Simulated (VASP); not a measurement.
# C (Fd-3m) in VASP: single point with PBE

Aim: the single point of C with PBE.

Everything below comes from runs of VASP 6.6.1. Logs are shortened: lines on timing, memory, paths and dates and some standing lists are left out, and cuts for length are marked.

## Step 1: The cell of the first run

Symmetry: Fd-3m, No. 227, cubic system. The conventional cell has a = 3.558 Å, b = 3.558 Å, c = 3.558 Å, α = 90.00°, β = 90.00°, γ = 90.00°. C (site symmetry -43m) has 4 C at 1.54 Å within 2.1 Å.

## Step 2: Single point, PBE, non-collinear spin, zero start, spin-orbit coupling

INCAR reads:

```
PREC = Accurate
ENCUT = 600
EDIFF = 1E-6
ISMEAR = 0
SIGMA = 0.02
LREAL = F
LASPH = T
NELM = 200
ALGO = Normal
ISIF = 2
LWAVE = F
LCHARG = T
MAGMOM = 0 0 0 0 0 0
LORBIT = 11
LSORBIT = T
GGA_COMPAT = F
LORBMOM = T
GGA = PE
LVHAR = T
NBANDS = 20
```

KPOINTS reads:

```
Automatic mesh
0
Gamma
  12 12 12
```

POSCAR reads:

```
C
1.0
    0.0000000000      1.7789244156      1.7789244156
    1.7789244156      0.0000000000      1.7789244156
    1.7789244156      1.7789244156      0.0000000000
C
2
Direct
    0.0000000000      0.0000000000      0.0000000000
    0.2500000000      0.2500000000      0.2500000000
```

Potentials or basis: VASP PAW PBE potentials, release 64 (C).

The run is started by

```sh
$ cat potpaw_PBE.64/C/POTCAR > POTCAR
$ mpirun -np 1 vasp_ncl > vasp.out
```

OUTCAR:

```text
PREC = Accurate
   ENCUT = 600
   EDIFF = 1E-6
   ISMEAR = 0
   LREAL = F
   LASPH = T
   NELM = 200
   ISIF = 2
   LORBIT = 11
   LSORBIT = T
   GGA = PE

 ion  position               nearest neighbor table
   1  0.000  0.000  0.000-   2 1.54   2 1.54   2 1.54   2 1.54
   2  0.250  0.250  0.250-   1 1.54   1 1.54   1 1.54   1 1.54

  LATTYP: Found a face centered cubic cell.
 ALAT       =     3.5578488312

  Lattice vectors:

 A1 = (   0.0000000000,   1.7789244156,   1.7789244156)
 A2 = (   1.7789244156,   0.0000000000,   1.7789244156)
 A3 = (   1.7789244156,   1.7789244156,   0.0000000000)

Analysis of symmetry for initial positions (statically):
=====================================================================
 Subroutine PRICEL returns:
 Original cell was already a primitive cell.

 Routine SETGRP: Setting up the symmetry group for a
 face centered cubic supercell.

 Subroutine GETGRP returns: Found 48 space group operations
 (whereof 24 operations were pure point group operations)
 out of a pool of 48 trial point group operations.

The static configuration has the point symmetry T_d .
 The point group associated with its full space group is O_h .

Analysis of symmetry for dynamics (positions and initial velocities):
=====================================================================
 Subroutine PRICEL returns:
 Original cell was already a primitive cell.

 Routine SETGRP: Setting up the symmetry group for a
 face centered cubic supercell.

 Subroutine GETGRP returns: Found 48 space group operations
 (whereof 24 operations were pure point group operations)
 out of a pool of 48 trial point group operations.

The dynamic configuration has the point symmetry T_d .
 The point group associated with its full space group is O_h .

Analysis of structural, dynamic, and magnetic symmetry:
=====================================================================
 Subroutine PRICEL returns:
 Original cell was already a primitive cell.

 Routine SETGRP: Setting up the symmetry group for a
 face centered cubic supercell.

 Subroutine GETGRP returns: Found 48 space group operations
 (whereof 24 operations were pure point group operations)
 out of a pool of 48 trial point group operations.

The overall configuration has the point symmetry T_d .
 The point group associated with its full space group is O_h .

 Subroutine INISYM returns: Found 48 space group operations
 (whereof 24 operations are pure point group operations),
 and found     1 'primitive' translations

----------------------------------------------------------------------------------------

                                     Primitive cell

  volume of cell :      11.2591

  direct lattice vectors                    reciprocal lattice vectors
     0.000000000  1.778924416  1.778924416    -0.281068715  0.281068715  0.281068715
     1.778924416  0.000000000  1.778924416     0.281068715 -0.281068715  0.281068715
     1.778924416  1.778924416  0.000000000     0.281068715  0.281068715 -0.281068715

  length of vectors
     2.515779035  2.515779035  2.515779035     0.486825295  0.486825295  0.486825295

  position of ions in fractional coordinates (direct lattice)
     0.000000000  0.000000000  0.000000000
     0.250000000  0.250000000  0.250000000

  ion indices of the primitive-cell ions
   primitive index   ion index
                 1           1
                 2           2

----------------------------------------------------------------------------------------

 KPOINTS: Automatic mesh

Automatic generation of k-mesh.
 Grid dimensions read from file:
 generate k-points for:   12   12   12

 Generating k-lattice:

  Cartesian coordinates                     Fractional coordinates (reciprocal lattice)
    -0.023422393  0.023422393  0.023422393     0.083333333  0.000000000  0.000000000
[... 94 lines left out ...]
   NGX =  9   NGY =  9   NGZ =  9

 number of electron       7.9999999 magnetization       0.0000000     -0.0000000     -0.0000000

 number of electron       7.9999999 magnetization      -0.0000000     -0.0000000     -0.0000000

 number of electron       7.9999999 magnetization       0.0000000      0.0000000      0.0000000

 Free energy of the ion-electron system (eV)
  ---------------------------------------------------
  ext. energy  EPLUGINS =         0.00000000
  ---------------------------------------------------
  free energy    TOTEN  =       -18.18789751 eV

  energy without entropy =      -18.18789751  energy(sigma->0) =      -18.18789751

 E-fermi :  10.0660     XC(G=0): -13.2883

 val. band max:        9.8417840290   @ k =   0.0000   0.0000   0.0000
 cond. band min:      14.0077235710   @ k =   0.3333   0.3333   0.0000
 fundamental gap:      4.1659395420
 Fermi energy:        10.0659581212

 k-point     1 :       0.0000    0.0000    0.0000
  band No.  band energies     occupation
      1     -11.7402      1.00000
      2     -11.7402      1.00000
      3       9.8282      1.00000
      4       9.8282      1.00000
      5       9.8418      1.00000
      6       9.8418      1.00000
[... 541 lines left out ...]
     19      34.1287      0.00000
     20      34.4815      0.00000

 [... further k-points ...]

------------------------ aborting loop because EDIFF is reached ----------------------------------------

  FORCE on cell =-STRESS in cart. coord.  units (eV):
  Direction    XX          YY          ZZ          XY          YZ          ZX
  --------------------------------------------------------------------------------------
  -------------------------------------------------------------------------------------
  Total        0.3601934      0.3601934      0.3601934      0.0000000      0.0000000     -0.0000000
  in kB       51.2559048     51.2559048     51.2559048      0.0000000      0.0000000     -0.0000000
  external PRESSURE =      51.2559048 kB  Pullay stress =       0.0000000 kB

 VOLUME and BASIS-vectors are now :
 -----------------------------------------------------------------------------
  energy-cutoff  :      600.00
  volume of cell :       11.26
      direct lattice vectors                 reciprocal lattice vectors
     0.000000000  1.778924416  1.778924416    -0.281068715  0.281068715  0.281068715
     1.778924416  0.000000000  1.778924416     0.281068715 -0.281068715  0.281068715
     1.778924416  1.778924416  0.000000000     0.281068715  0.281068715 -0.281068715

 POSITION                                       TOTAL-FORCE (eV/Angst)
 -----------------------------------------------------------------------------------
      0.00000      0.00000      0.00000         0.000000     -0.000000      0.000000
      0.88946      0.88946      0.88946        -0.000000      0.000000     -0.000000
 -----------------------------------------------------------------------------------
    total drift:                                0.000000     -0.000000     -0.000000

  FREE ENERGIE OF THE ION-ELECTRON SYSTEM (eV)
  ---------------------------------------------------
  free  energy   TOTEN  =       -18.1878975069 eV

  energy  without entropy=      -18.1878975069  energy(sigma->0) =      -18.18789751

 orbital moment (x)

 # of ion     p       tot
 --------------------------------
  1         0.000   0.000
  2        -0.000  -0.000
 --------------------------------
            0.000   0.000

 orbital moment (y)

 # of ion     p       tot
 --------------------------------
  1         0.000   0.000
  2        -0.000  -0.000
 --------------------------------
           -0.000  -0.000

 orbital moment (z)

 # of ion     p       tot
 --------------------------------
  1        -0.000  -0.000
  2        -0.000  -0.000
 --------------------------------
           -0.000  -0.000

 Spin-Orbit-Coupling matrix elements

 Ion:    1  E_soc:     -0.0000135
 l=   1
     0.0000000    -0.0000023    -0.0000023
    -0.0000023     0.0000000    -0.0000023
    -0.0000023    -0.0000023     0.0000000
 l=   2
     0.0000000     0.0000000     0.0000000     0.0000000     0.0000000
     0.0000000     0.0000000     0.0000000     0.0000000     0.0000000
     0.0000000     0.0000000     0.0000000     0.0000000     0.0000000
     0.0000000     0.0000000     0.0000000     0.0000000     0.0000000
     0.0000000     0.0000000     0.0000000     0.0000000     0.0000000
 l=   3
     0.0000000     0.0000000     0.0000000     0.0000000     0.0000000     0.0000000     0.0000000
     0.0000000     0.0000000     0.0000000     0.0000000     0.0000000     0.0000000     0.0000000
     0.0000000     0.0000000     0.0000000     0.0000000     0.0000000     0.0000000     0.0000000
     0.0000000     0.0000000     0.0000000     0.0000000     0.0000000     0.0000000     0.0000000
     0.0000000     0.0000000     0.0000000     0.0000000     0.0000000     0.0000000     0.0000000
     0.0000000     0.0000000     0.0000000     0.0000000     0.0000000     0.0000000     0.0000000
     0.0000000     0.0000000     0.0000000     0.0000000     0.0000000     0.0000000     0.0000000

 Ion:    2  E_soc:     -0.0000135
 l=   1
     0.0000000    -0.0000023    -0.0000023
    -0.0000023     0.0000000    -0.0000023
    -0.0000023    -0.0000023     0.0000000
 l=   2
     0.0000000     0.0000000     0.0000000     0.0000000     0.0000000
     0.0000000     0.0000000     0.0000000     0.0000000     0.0000000
     0.0000000     0.0000000     0.0000000     0.0000000     0.0000000
     0.0000000     0.0000000     0.0000000     0.0000000     0.0000000
     0.0000000     0.0000000     0.0000000     0.0000000     0.0000000
 l=   3
     0.0000000     0.0000000     0.0000000     0.0000000     0.0000000     0.0000000     0.0000000
     0.0000000     0.0000000     0.0000000     0.0000000     0.0000000     0.0000000     0.0000000
     0.0000000     0.0000000     0.0000000     0.0000000     0.0000000     0.0000000     0.0000000
     0.0000000     0.0000000     0.0000000     0.0000000     0.0000000     0.0000000     0.0000000
     0.0000000     0.0000000     0.0000000     0.0000000     0.0000000     0.0000000     0.0000000
     0.0000000     0.0000000     0.0000000     0.0000000     0.0000000     0.0000000     0.0000000
     0.0000000     0.0000000     0.0000000     0.0000000     0.0000000     0.0000000     0.0000000

 total charge

# of ion       s       p       d       tot
------------------------------------------
    1        0.829   1.757   0.000   2.585
    2        0.829   1.757   0.000   2.585
--------------------------------------------------
tot          1.657   3.513   0.000   5.171

 magnetization (x)

# of ion       s       p       d       tot
------------------------------------------
    1       -0.000  -0.000   0.000  -0.000
    2        0.000  -0.000   0.000  -0.000
--------------------------------------------------
tot          0.000  -0.000   0.000  -0.000

 magnetization (y)

# of ion       s       p       d       tot
------------------------------------------
    1        0.000   0.000   0.000   0.000
    2        0.000   0.000   0.000   0.000
--------------------------------------------------
tot          0.000   0.000   0.000   0.000

 magnetization (z)

# of ion       s       p       d       tot
------------------------------------------
    1       -0.000   0.000   0.000  -0.000
    2       -0.000  -0.000   0.000  -0.000
--------------------------------------------------
tot         -0.000   0.000   0.000  -0.000
```

Wall time 50 s (1 thread of Intel Xeon (Emerald Rapids), shared host); peak memory 0.16 GiB.

Results:

```
Free energy                                           : -18.1879 eV
Pressure                                              : 5.1 GPa
Net moment                                            : 0.00 μB per cell
Valence electrons inside the program's atomic spheres : C 2.58
```

Moments on the atoms (μB; x, y, z):
```
C   0.00 0.00 0.00
C   0.00 0.00 0.00
```

Caveat: the cell stands under pressure.
